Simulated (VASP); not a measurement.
The system is MnO2.

```xyz
6
Lattice="4.3960 0.0000 0.0000 0.0000 4.3960 0.0000 0.0000 0.0000 2.8710" Properties=species:S:1:pos:R:3 pbc="T T T"
Mn    0.0000    0.0000    0.0000
Mn    2.1980    2.1980    1.4355
O     1.3276    1.3276    0.0000
O     0.8704    3.5256    1.4355
O     3.0684    3.0684    0.0000
O     3.5256    0.8704    1.4355
```

Base run:

| Quantity | Value |
| --- | --- |
| Program | VASP 6.6.1 |
| Functional | PBE |
| Potentials or basis | VASP PAW PBE potentials, release 64 (Mn_pv, O) |
| Cutoff | 520 eV |
| k mesh | 5 × 5 × 8 |
| Occupations | gaussian, width 0.05 eV |
| Spin | collinear spin, ferromagnetic start |
| Starting moments | [1.0, 1.0, 0.0, 0.0, 0.0, 0.0] μB |
| Fixed moment | 2 μB |
| Hubbard terms | Mn d U = 3.9 eV |

Its results: pressure 7.1 GPa; site moments Mn +1.20; O -0.10 μB; largest force 0.327 eV/Å.

Q: The run is repeated on the same cell with these changes: fixed moment from 2 μB to 6 μB; moments at the start from [1.0, 1.0, 0.0, 0.0, 0.0, 0.0] to [3.0, 3.0, 0.0, 0.0, 0.0, 0.0]. What comes out?

A: Pressure 11.5 GPa; site moments Mn +3.01; O -0.04 μB; largest force 0.435 eV/Å.

Caveats: the cell stands under pressure; the total moment is fixed, so each spin has its own Fermi level and the state may be an excited one; the run started ferromagnetic, and an antiferromagnetic order may lie lower in energy.

Timing: of two timed runs behind this (PBE+U single point; inputs of 6 atoms), the shorter took 2.5 min of wall time and the longer 4 min, on one MPI rank of AMD EPYC 9755. Launch command: `mpirun -np 1 vasp_std > vasp.out`. The hosts were shared with other jobs, which can slow a run.
